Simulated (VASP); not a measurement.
# BP (F-43m) in VASP: G0W0 quasiparticle levels with LDA

Aim: the G0W0 quasiparticle levels of BP with LDA.

All numbers are computed with VASP 6.6.1; they aren't measurements. Logs are shortened: lines on timing, memory, paths and dates and some standing lists are left out, and cuts for length are marked.

### 1 The cell of the first run

The structure is cubic, space group F-43m (No. 216). Conventional cell: a = 4.537 Å, b = 4.537 Å, c = 4.537 Å, α = 90.00°, β = 90.00°, γ = 90.00°. B (site symmetry -43m) has 4 P at 1.96 Å within 2.6 Å. Within 2.6 Å of P (site symmetry -43m) lie 4 B at 1.96 Å.

### 2 G0W0 quasiparticle levels, LDA

Input file POSCAR:

```
BP
1.0
    0.0000000000      2.2683154746      2.2683154746
    2.2683154746      0.0000000000      2.2683154746
    2.2683154746      2.2683154746      0.0000000000
B P
1 1
Direct
    0.0000000000      0.0000000000      0.0000000000
    0.2500000000      0.2500000000      0.2500000000
```

Input file INCAR.step1:

```
SYSTEM = BP
ALGO = Normal
EDIFF = 1E-8
ENCUT = 500
GGA = CA
ISMEAR = 0
LASPH = .TRUE.
LCHARG = .FALSE.
LREAL = .FALSE.
LWAVE = .TRUE.
NELM = 100
PREC = Accurate
SIGMA = 0.01
```

Input file INCAR.step2:

```
SYSTEM = BP
ALGO = Exact
EDIFF = 1E-8
ENCUT = 500
GGA = CA
ISMEAR = 0
ISTART = 1
LASPH = .TRUE.
LCHARG = .FALSE.
LOPTICS = .TRUE.
LREAL = .FALSE.
LWAVE = .TRUE.
NBANDS = 34
NELM = 1
PREC = Accurate
SIGMA = 0.01
```

Input file INCAR.step3:

```
SYSTEM = BP
ALGO = EVGW0
EDIFF = 1E-8
ENCUT = 500
ENCUTGW = 60
GGA = CA
ISMEAR = 0
ISTART = 1
LASPH = .TRUE.
LCHARG = .FALSE.
LREAL = .FALSE.
LWAVE = .FALSE.
NBANDS = 34
NBANDSGW = 12
NELMGW = 1
NOMEGA = 48
PREC = Accurate
PRECFOCK = Fast
SIGMA = 0.01
```

Input file KPOINTS:

```
k-points
0
G
  6 6 6
  0 0 0
```

Potentials or basis: VASP PAW LDA potentials, release 64 (B_GW, P_GW).

Launch:

```console
$ cat potpaw_LDA.64/B_GW/POTCAR potpaw_LDA.64/P_GW/POTCAR > POTCAR
$ cp INCAR.step1 INCAR
$ mpirun -np 1 vasp_std > vasp.out
$ cp INCAR.step2 INCAR
$ mpirun -np 1 vasp_std > vasp.out
$ cp INCAR.step3 INCAR
$ mpirun -np 1 vasp_std > vasp.out
```

OUTCAR:

```text
SYSTEM = BP
   EDIFF = 1E-8
   ENCUT = 500
   ENCUTGW = 60
   GGA = CA
   ISMEAR = 0
   ISTART = 1
   LASPH = .TRUE.
   LREAL = .FALSE.
   NELMGW = 1
   PREC = Accurate
   PRECFOCK = Fast

 ion  position               nearest neighbor table
   1  0.000  0.000  0.000-   2 1.96   2 1.96   2 1.96   2 1.96
   2  0.250  0.250  0.250-   1 1.96   1 1.96   1 1.96   1 1.96

  LATTYP: Found a face centered cubic cell.
 ALAT       =     4.5366309492

  Lattice vectors:

 A1 = (   0.0000000000,   2.2683154746,   2.2683154746)
 A2 = (   2.2683154746,   0.0000000000,   2.2683154746)
 A3 = (   2.2683154746,   2.2683154746,   0.0000000000)

Analysis of symmetry for initial positions (statically):
[... 5 lines left out ...]
 face centered cubic supercell.

 Subroutine GETGRP returns: Found 24 space group operations
 (whereof 24 operations were pure point group operations)
 out of a pool of 48 trial point group operations.

The static configuration has the point symmetry T_d .

Analysis of symmetry for dynamics (positions and initial velocities):
[... 5 lines left out ...]
 face centered cubic supercell.

 Subroutine GETGRP returns: Found 24 space group operations
 (whereof 24 operations were pure point group operations)
 out of a pool of 48 trial point group operations.

The dynamic configuration has the point symmetry T_d .

 Subroutine INISYM returns: Found 24 space group operations
 (whereof 24 operations are pure point group operations),
 and found     1 'primitive' translations

----------------------------------------------------------------------------------------

                                     Primitive cell

  volume of cell :      23.3421

  direct lattice vectors                    reciprocal lattice vectors
     0.000000000  2.268315475  2.268315475    -0.220427893  0.220427893  0.220427893
     2.268315475  0.000000000  2.268315475     0.220427893 -0.220427893  0.220427893
     2.268315475  2.268315475  0.000000000     0.220427893  0.220427893 -0.220427893

  length of vectors
     3.207882508  3.207882508  3.207882508     0.381792310  0.381792310  0.381792310

  position of ions in fractional coordinates (direct lattice)
     0.000000000  0.000000000  0.000000000
     0.250000000  0.250000000  0.250000000

  ion indices of the primitive-cell ions
   primitive index   ion index
                 1           1
                 2           2

----------------------------------------------------------------------------------------

 KPOINTS: k-points

Automatic generation of k-mesh.
 Grid dimensions read from file:
 generate k-points for:    6    6    6

 Generating k-lattice:

  Cartesian coordinates                     Fractional coordinates (reciprocal lattice)
    -0.036737982  0.036737982  0.036737982     0.166666667  0.000000000  0.000000000
     0.036737982 -0.036737982  0.036737982     0.000000000  0.166666667  0.000000000
     0.036737982  0.036737982 -0.036737982     0.000000000  0.000000000  0.166666667

  Length of vectors
     0.063632052  0.063632052  0.063632052

  Shift w.r.t. Gamma in fractional coordinates (k-lattice)
     0.000000000  0.000000000  0.000000000

 Subroutine IBZKPT returns following result:
 ===========================================

 Found     16 irreducible k-points:

 Following reciprocal coordinates:
            Coordinates               Weight
  0.000000  0.000000  0.000000      1.000000
  0.166667  0.000000  0.000000      8.000000
  0.333333  0.000000  0.000000      8.000000
  0.500000  0.000000  0.000000      4.000000
  0.166667  0.166667  0.000000      6.000000
  0.333333  0.166667  0.000000     24.000000
[... 8 lines left out ...]
 -0.333333  0.333333  0.166667     24.000000
 -0.333333  0.500000  0.166667     12.000000
   k-points           NKPTS =     16   k-points in BZ     NKDIM =    216   number of bands    NBANDS=     34
   number of dos      NEDOS =    301   number of ions     NIONS =      2
   total plane-waves  NPLWV =  13824
   dimension x,y,z NGX =    24 NGY =   24 NGZ =   24
   dimension x,y,z NGXF=    48 NGYF=   48 NGZF=   48
   ions per type =               1   1
   NGX,Y,Z   is equivalent  to a cutoff of  12.44, 12.44, 12.44 a.u.
   NGXF,Y,Z  is equivalent  to a cutoff of  24.88, 24.88, 24.88 a.u.
 SYSTEM =  BP
   PREC   = accura    normal or accurate (medium, high low for compatibility)
   ISTART =      1    job   : 0-new  1-cont  2-samecut
   ICHARG =      0    charge: 1-file 2-atom 10-const
   ISPIN  =      1    spin polarized calculation?
   LNONCOLLINEAR =      F non collinear calculations
   LSORBIT =      F    spin-orbit coupling
   LASPH  =      T    aspherical Exc in radial PAW
   ENCUT  =  500.0 eV  36.75 Ry    6.06 a.u.   5.85  5.85  5.85*2*pi/ulx,y,z
   NELM   =     60;   NELMIN=  2; NELMDL=  0     # of ELM steps
   EDIFF  = 0.1E-07   stopping-criterion for ELM
   LREAL  =      F    real-space projection
   EDIFFG = 0.1E-06   stopping-criterion for IOM
   NSW    =      0    number of steps for IOM
   IBRION =     -1    ionic relax: 0-MD 1-quasi-New 2-CG
   NFREE  =      0    steps in history (QN), initial steepest desc. (CG)
   ISIF   =      0    stress and relaxation
   ISYM   =      3    0-nonsym 1-usesym 2-fastsym
   POTIM  = 0.5000    time-step for ionic-motion
   TEBEG  =    0.0;   TEEND  =   0.0 temperature during run
   PSTRESS=    0.0 pullay stress
   NELECT =       8.0000    total number of electrons
   NUPDOWN=      -1.0000    fix difference up-down
   EMIN   =  10.00;   EMAX   =-10.00  energy-range for DOS
   EFERMI =   0.00;   METHOD = LEGACY
   ISMEAR =     0;   SIGMA  =   0.01  broadening in eV -4-tet -1-fermi 0-gaus
   EFERMI_NEDOS =   21; number of points for ismear=-14 and -15
   IALGO  =     38    algorithm
   IMIX   =      4    mixing-type and parameters
     AMIX     =   0.40;   BMIX     =  1.00
     AMIX_MAG =   1.60;   BMIX_MAG =  1.00
  volume/ion in A,a.u.               =      11.67        78.76
  Fermi-wavevector in a.u.,A,eV,Ry     =   1.145666  2.164995 17.858336  1.312551
  Thomas-Fermi vector in A             =   2.282354
   LORBIT       =      0    0 simple, 1 ext, 2 COOP (PROOUT), +10 PAW based schemes
   GGA     = CA    functional components
   LHFCALC =     T    Hartree Fock is set to
   PRECFOCK=fast      Normal, Fast or Accurate (Low or Medium for compatibility)
   ENCUT4O =  -1.0   cutoff for four orbital integrals eV
   NKREDX  =     1    reduce k-point grid by
   NKREDY  =     1    reduce k-point grid by
   NKREDZ  =     1    reduce k-point grid by
   AEXX    =    1.0000 exact exchange contribution
   HFSCREEN=    0.0000 screening length (either q_TF or 0.3 A-1)
   HFSCREENC=   0.0000 screening length for correlation (either q_TF or 0.3 A-1)
   ENCUTFOCK=  -1.0 apply spherical cutoff to Coloumb kernel
   IVDW    =     0    specifies the selected vdW correction
   LEPSILON=     F    determine dielectric tensor
   LRPA    =     F    only Hartree local field effects (RPA)
   LRPAFORCE           =     F    calculate RPA forces
   ENCUTGW             =  60.0    cutoff for response function in eV
   ENCUTGWSOFT         =  48.0    soft cutoff for Coulomb kernel in GW response function in eV
   ENCUTLF             =  -1.0    cutoff for local field effects
   NELMGW              =     1    number of iterations in solving QP/BSE equation
   NELMHF              =     1    number of iterations in the inner HF iteration
   NKREDLFX            =     1    NKREDLFY  =   1   NKREDLFZ  =   1
 non-spin polarized calculation
 Gauss-broadening in eV      SIGMA  =   0.01
  energy-cutoff  :      500.00
  volume of cell :       23.34
 maximum number of plane-waves:       609
  NGX = 14; NGY = 14; NGZ = 14
   NGX = 11   NGY = 11   NGZ = 11
 maximum number of plane-waves:        28
 NGX is ok and might be reduce to    10

 QP shifts <psi_nk| G(iteration)W_0 |psi_nk>: iteration 1
 for sc-GW calculations column KS-energies equals QP-energies in previous step
 and V_xc(KS)=  KS-energies - (<T + V_ion + V_H > + <T+V_H+V_ion>^1  + <V_x>^1)

 k-point   1 :       0.0000    0.0000    0.0000
  band No.  KS-energies  QP-energies   sigma(KS)   V_xc(KS)     V^pw_x(r,r')   Z            occupation Imag(sigma)

      1      -8.3357      -8.6689     -12.6293     -12.1544     -20.4460       0.7015       2.0000       1.4488
      2       7.0659       7.2809     -13.2049     -13.4760     -14.8900       0.7929       2.0000       0.0574
      3       7.0659       7.2809     -13.2049     -13.4760     -14.8900       0.7929       2.0000       0.0574
      4       7.0659       7.2809     -13.2049     -13.4760     -14.8900       0.7929       2.0000       0.0574
      5      10.4417      11.4111     -11.0793     -12.3076      -7.1466       0.7892       0.0000      -0.0873
      6      10.4417      11.4111     -11.0793     -12.3076      -7.1466       0.7892       0.0000      -0.0873
      7      10.4417      11.4111     -11.0793     -12.3076      -7.1466       0.7892       0.0000      -0.0873
      8      14.4504      15.4541     -11.5588     -12.8794      -6.1912       0.7601       0.0000      -0.1849
      9      18.3391      18.8563      -9.2826      -9.9431      -3.4205       0.7832       0.0000      -0.3808
     10      19.1100      20.2304     -10.4864     -11.9248      -4.9535       0.7789       0.0000      -0.3296
     11      19.1100      20.2304     -10.4864     -11.9248      -4.9535       0.7789       0.0000      -0.3296
     12      22.5994      23.3304      -9.3512     -10.2952      -2.8302       0.7743       0.0000      -0.7401

 k-point   2 :       0.1667    0.0000    0.0000
  band No.  KS-energies  QP-energies   sigma(KS)   V_xc(KS)     V^pw_x(r,r')   Z            occupation Imag(sigma)

      1      -7.8379      -8.1620     -12.6537     -12.1965     -20.2953       0.7089       2.0000       1.3732
      2       4.2459       4.2240     -12.8707     -12.8423     -15.3920       0.7722       2.0000       0.0967
      3       6.4038       6.5664     -13.0850     -13.2912     -14.9146       0.7889       2.0000       0.0627
      4       6.4038       6.5664     -13.0850     -13.2912     -14.9146       0.7889       2.0000       0.0627
      5      11.0517      12.0019     -11.1799     -12.3875      -7.0810       0.7869       0.0000      -0.0953
      6      11.3395      12.3618     -11.1592     -12.4657      -6.9765       0.7825       0.0000      -0.1003
      7      11.3395      12.3618     -11.1592     -12.4657      -6.9765       0.7825       0.0000      -0.1003
      8      15.6884      16.7371     -11.3944     -12.7877      -5.7197       0.7527       0.0000      -0.2423
      9      17.9188      18.8762     -10.1281     -11.3511      -4.6829       0.7828       0.0000      -0.3034
     10      17.9188      18.8762     -10.1281     -11.3511      -4.6829       0.7828       0.0000      -0.3034
     11      19.5760      20.2386      -9.4601     -10.3113      -3.3991       0.7786       0.0000      -0.4539
     12      22.0816      22.7524      -9.4270     -10.2902      -3.0354       0.7771       0.0000      -0.6481

 k-point   3 :       0.3333    0.0000    0.0000
  band No.  KS-energies  QP-energies   sigma(KS)   V_xc(KS)     V^pw_x(r,r')   Z            occupation Imag(sigma)

      1      -6.4192      -6.6948     -12.7381     -12.3553     -19.8956       0.7202       2.0000       1.1511
      2       0.3577       0.1415     -12.6364     -12.3423     -16.8233       0.7349       2.0000       0.2581
      3       5.6050       5.6925     -13.0989     -13.2108     -15.2701       0.7819       2.0000       0.0726
      4       5.6050       5.6925     -13.0989     -13.2108     -15.2701       0.7819       2.0000       0.0726
      5      10.9488      11.8323     -11.1664     -12.2898      -6.9533       0.7865       0.0000      -0.0976
      6      11.8796      12.8837     -10.8116     -12.0946      -6.3606       0.7826       0.0000      -0.1108
      7      11.8796      12.8837     -10.8116     -12.0946      -6.3606       0.7826       0.0000      -0.1108
      8      17.0037      17.9249     -10.1670     -11.3855      -4.0603       0.7560       0.0000      -0.3264
      9      18.8414      19.8539     -10.3758     -11.6806      -4.5615       0.7760       0.0000      -0.4001
     10      18.8414      19.8539     -10.3758     -11.6806      -4.5615       0.7760       0.0000      -0.4001
     11      20.3006      21.0833      -9.9596     -10.9749      -3.7720       0.7709       0.0000      -0.4894
     12      24.5680      25.6690     -10.3894     -11.8556      -3.3948       0.7509       0.0000      -0.8185
[... 177 lines left out ...]
 k-point  15 :      -0.3333    0.3333    0.1667
  band No.  KS-energies  QP-energies   sigma(KS)   V_xc(KS)     V^pw_x(r,r')   Z            occupation Imag(sigma)

      1      -3.8916      -4.0445     -13.0497     -12.8387     -19.3011       0.7247       2.0000       0.7562
      2      -0.9936      -1.2772     -12.7137     -12.3220     -17.6241       0.7241       2.0000       0.3791
      3       1.5709       1.3805     -12.5597     -12.3054     -16.0689       0.7488       2.0000       0.1762
      4       3.0812       2.9746     -12.5435     -12.4043     -15.3518       0.7654       2.0000       0.1152
      5      11.4825      12.3737     -10.4724     -11.6043      -6.0887       0.7874       0.0000      -0.1067
      6      12.7272      13.6463     -10.7910     -11.9714      -6.0638       0.7786       0.0000      -0.1330
      7      15.5684      16.6962     -10.8948     -12.3772      -5.2656       0.7608       0.0000      -0.2425
      8      16.1446      17.1790     -10.8210     -12.1851      -5.0610       0.7583       0.0000      -0.2743
      9      17.4194      18.5705     -10.9830     -12.4900      -5.2042       0.7638       0.0000      -0.3262
     10      21.6794      22.9418     -10.8273     -12.4924      -4.1945       0.7582       0.0000      -0.6291
     11      24.4247      25.7007     -11.0973     -12.7969      -4.0810       0.7508       0.0000      -0.8674
     12      25.4443      26.2706      -9.5789     -10.6632      -2.8723       0.7621       0.0000      -0.8263

 k-point  16 :      -0.3333    0.5000    0.1667
  band No.  KS-energies  QP-energies   sigma(KS)   V_xc(KS)     V^pw_x(r,r')   Z            occupation Imag(sigma)

      1      -3.2929      -3.3942     -13.0815     -12.9418     -19.0604       0.7256       2.0000       0.6634
      2      -1.0514      -1.3640     -13.0375     -12.6041     -18.2235       0.7213       2.0000       0.4080
      3       1.7528       1.5648     -12.3676     -12.1177     -15.6292       0.7521       2.0000       0.1557
      4       1.8664       1.6977     -12.3506     -12.1268     -15.5748       0.7539       2.0000       0.1536
      5      10.8371      11.6531     -10.5277     -11.5632      -6.2265       0.7880       0.0000      -0.1033
      6      11.4171      12.2776     -10.4658     -11.5538      -6.1010       0.7909       0.0000      -0.1053
      7      16.1161      17.2169     -11.0328     -12.4913      -5.1875       0.7548       0.0000      -0.2834
      8      16.7335      17.8892     -10.9623     -12.4818      -5.1399       0.7606       0.0000      -0.2986
      9      19.7906      21.0869     -11.0584     -12.7835      -4.5324       0.7514       0.0000      -0.5105
     10      23.0070      24.3131     -10.7349     -12.4620      -3.9124       0.7563       0.0000      -0.7177
     11      23.3690      24.6888     -11.3496     -13.0970      -4.5462       0.7553       0.0000      -0.7700
     12      27.3959      28.4817     -10.7159     -12.1585      -3.7336       0.7526       0.0000      -1.0811
```

It took 3.3 min on 1 thread of AMD EPYC 7R13 (Zen 3), shared host; peak memory 0.25 GiB.

What came out:

```
Band gap on the k mesh, mean-field level : 1.29 eV, indirect (least direct gap 3.38 eV)
Quasiparticle gap                        : 1.70 eV
Least direct quasiparticle gap           : 4.13 eV
```

Caveat: bands, screening cutoff and mesh are small and nothing is extrapolated, so the quasiparticle values aren't converged. A k mesh can miss the band edges.
